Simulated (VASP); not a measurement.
A run of VASP 6.6.1 is set up as follows.

Contents of POSCAR:

```
Si24O48F
1.0
   10.0416380600      0.0000000000      0.0000000000
   -5.0208190300      8.6963136500      0.0000000000
    0.0000000000      0.0000000000     11.0185484200
Si O F
24 48 1
Direct
   -0.0077316500      0.2335841600      0.1621276800
    0.2576804400      0.2645546600      0.0029700400
    0.2534732700     -0.0160539500      0.3327993000
    0.0022275500      0.2461791600      0.6756563900
    0.2262045700      0.2389045900      0.4891200300
    0.2372841400      0.0084470900      0.8323400400
    0.0020689900      0.7452493300      0.1695899000
    0.2625823300      0.7716171100     -0.0005599700
    0.2342339400      0.4851749700      0.3283527000
    0.0013562400      0.7486765900      0.6630679400
    0.2608598100      0.7411438100      0.5000108300
    0.2333738600      0.5036674100      0.8404759200
    0.5023906900      0.2425406700      0.1637175100
    0.7588363400      0.2609933700     -0.0076605900
    0.7332024800      0.0009737300      0.3323123900
    0.4964519200      0.2431654700      0.6638346600
    0.7629211500      0.2649411300      0.5013061600
    0.7405582100     -0.0000023200      0.8331973900
    0.4961752600      0.7449185800      0.1649201200
    0.7592439100      0.7641378300      0.0032646700
    0.7424007200      0.5021190500      0.3341287200
    0.4993825800      0.7297088800      0.6716604100
    0.7547023400      0.7582831400      0.4999462400
    0.7394223300      0.5072368800      0.8290556200
    0.0740591600      0.3751786900      0.2575022700
    0.3042375300      0.3963336700      0.4059702300
    0.1204974100      0.1985474700      0.1031986600
    0.2468907200      0.0915915600      0.4420653200
    0.4176179900      0.2973027900      0.0663459100
    0.3765375800      0.0841858800      0.2291848600
    0.0700234900      0.3786188600      0.7804767700
    0.2844222900      0.4259819500      0.9470734500
    0.1502507500      0.2397382600      0.6223757100
    0.2086678100      0.1385235200      0.8944752100
    0.4109280100      0.2938292000      0.5599514100
    0.3739860700      0.0862831900      0.7318088000
    0.0845823500      0.8814929000      0.2716322700
    0.3078116600      0.8777199200      0.4016783000
    0.1314822300      0.7177044200      0.1044811300
    0.1932186400      0.5827968300      0.4239043500
    0.4233223700      0.8029119800      0.0592175300
    0.3632906700      0.5898183200      0.2283234700
    0.0796619400      0.8819334500      0.7663517400
    0.2898751600      0.9296254300      0.9366201300
    0.1313662300      0.7233501400      0.5970166900
    0.2065518800      0.6380600100      0.8968152900
    0.4187662100      0.7834610100      0.5702362000
    0.3700625300      0.5749518900      0.7393180400
    0.5877211800      0.3744251800      0.2661070400
    0.7980227900      0.4254503400      0.4381282200
    0.6247657000      0.2086003300      0.0943023900
    0.7109003500      0.1337980100      0.3973703600
    0.9162336000      0.2881171900      0.0559012500
    0.8614212700      0.0757741600      0.2250972000
    0.5797059600      0.3836798400      0.7607592600
    0.7893763800      0.4195539900      0.9274652500
    0.6199434300      0.2090162700      0.5967296000
    0.7025240300      0.1268960500      0.8897953900
    0.9149551900      0.2936407900      0.5746612000
    0.8794980500      0.0805509400      0.7345433500
    0.5732506000      0.8788458500      0.2666974100
    0.7716383500      0.9108706700      0.4364065900
    0.6223974400      0.7084751300      0.1034373400
    0.7055925500      0.6260823100      0.3969456400
    0.9172272700      0.7955820600      0.0692264300
    0.8799076800      0.5855293100      0.2348308900
    0.5844973400      0.8682806000      0.7693271800
    0.7932999000      0.9245138500      0.9403144600
    0.6233974200      0.6942708900      0.6058587400
    0.7084823400      0.6317192200      0.8991090300
    0.9185404300      0.8004140400      0.5616399400
    0.8752031000      0.5893747500      0.7283280600
    0.0556688400      0.1560672100      0.4190949200
```

Contents of INCAR.step1:

```
PREC     = Accurate       # precision mode
ENCUT    = 580            # plane-wave cutoff, eV
ISMEAR   = -1             # smearing method
SIGMA    = 0.01           # smearing width, eV
LREAL    = Auto         
LASPH    = T              # aspherical terms in the spheres
NELM     = 200            # most SCF steps
ISPIN    = 2              # spin polarisation
MAGMOM   = 0 0 0 0 0 0 0 0 0 0 0 0 0 0 0 0 0 0 0 0 0 0 0 0 0 0.01 0 0.26 0 0 0 0 0.03 0 0.46 0 0.02 0.01 0 0 0 0 0 0 0 0 0 0 0 0 0 0 0 0 0.04 0.01 0.02 0 0 0 0 0 0 0 0 0 0 0 0 0 0 0 0.04 # initial moments
NUPDOWN  = 1.0            # fixed moment
NBANDS   = 242            # bands
GGA      = PE             # functional
ALGO     = Normal         # electronic algorithm
EDIFF    = 1E-5           # SCF threshold, eV
LWAVE    = T              # write WAVECAR
LCHARG   = F              # write CHGCAR
GGA_COMPAT= F            
NCORE    = 4
```

INCAR.step2

```
PREC     = Accurate       # precision mode
ENCUT    = 580            # plane-wave cutoff, eV
EDIFF    = 1E-6           # SCF threshold, eV
ISMEAR   = -1             # smearing method
SIGMA    = 0.01           # smearing width, eV
LREAL    = Auto         
LASPH    = T              # aspherical terms in the spheres
NELM     = 200            # most SCF steps
ALGO     = Normal         # electronic algorithm
ISIF     = 2              # what is computed and relaxed
LWAVE    = F              # write WAVECAR
LCHARG   = F              # write CHGCAR
ISPIN    = 2              # spin polarisation
MAGMOM   = 0 0 0 0 0 0 0 0 0 0 0 0 0 0 0 0 0 0 0 0 0 0 0 0 0 0.01 0 0.26 0 0 0 0 0.03 0 0.46 0 0.02 0.01 0 0 0 0 0 0 0 0 0 0 0 0 0 0 0 0 0.04 0.01 0.02 0 0 0 0 0 0 0 0 0 0 0 0 0 0 0 0.04 # initial moments
LORBIT   = 11             # projections on sites
NUPDOWN  = 1.0            # fixed moment
METAGGA  = R2SCAN         # meta-GGA
LMIXTAU  = T            
NBANDS   = 242            # bands
ISTART   = 1            
GGA_COMPAT= F            
NCORE    = 4
```

File KPOINTS:

```
Automatic mesh
0
Gamma
  1 1 1
```

Potentials or basis: VASP PAW PBE potentials, release 64 (Si, O, F).

Run with:

```sh
$ cat potpaw_PBE.64/Si/POTCAR potpaw_PBE.64/O/POTCAR potpaw_PBE.64/F/POTCAR > POTCAR
$ cp INCAR.step1 INCAR
$ mpirun -np 4 vasp_gam > vasp.out
$ cp INCAR.step2 INCAR
$ mpirun -np 4 vasp_gam > vasp.out
```

Q: What does it give for the largest force?

A: 0.647 eV/Å.

Q: Estimate the pressure.

A: -4.5 GPa.

Stress tensor (GPa, compression positive):
```
-4.78 -0.42  0.00
-0.42 -4.15  0.02
 0.00  0.02 -4.56
```

Caveat: the k points lie up to 0.72 Å⁻¹ apart; the PAW data sets were made with another functional, which shifts forces and pressure a little; the total moment is fixed, so each spin has its own Fermi level and the state may be an excited one.

Run time: the r2SCAN single point behind this (73 atoms in its input) needed 20 min (wall time) on 4 MPI ranks of Intel Xeon Platinum 8259CL (Skylake/Cascade Lake). The host was shared with other jobs.
